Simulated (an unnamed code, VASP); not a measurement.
## One calculation of BAs, two programs

```
CELL_PARAMETERS angstrom
0.00000 2.32805 2.32805
2.32805 0.00000 2.32805
2.32805 2.32805 0.00000
ATOMIC_POSITIONS crystal
B 0.00000 0.00000 0.00000
As 0.50000 0.50000 0.50000
```

Alike in both runs: task single point; functional PBEsol; k mesh 16 × 16 × 16; occupations gaussian, width 0.1 eV; no spin polarisation.

|  | VASP | unnamed code |
| --- | --- | --- |
| version | VASP 6.6.1 | unnamed code |
| potentials or method | VASP PAW PBE potentials, release 64 (B, As), cutoff 500 eV | scalar-relativistic, plane waves, PAW |
| valence electrons in the cell | 8 | 18 |

```csv
,VASP,unnamed code,unnamed code less VASP
gap on the k mesh at the Fermi level (eV),none,none,-
pressure (GPa),-6.7,-7.2,-0.46
```

VASP's potentials were made for PBE, not for PBEsol. A gap of «none» marks a metal or a gap that the smearing closes. With one functional, cell and mesh, what is left measures potentials, basis and numerics. VASP's potentials hold 8 valence electrons a cell and the unnamed code's 18, so a difference there can come from the potentials and not from the codes.

How long it took:

|  | VASP | unnamed code |
| --- | --- | --- |
| wall time | not given | 11 s |
| run on | 1 core | 1 thread |
| processor | Intel Xeon Platinum 8559C (Emerald Rapids) | not recorded |
| launch command | `mpirun -np 1 vasp_std > vasp.out` | `dft run input.yaml --threads 1 --pin off --max-ram 1331MiB --backend cpu --events-out ev --progress --plain --runs-dir out` |

Each time is that of a single run on a shared host, so it is rough. A run may also have computed things that aren't shown. The unnamed code was a development build.
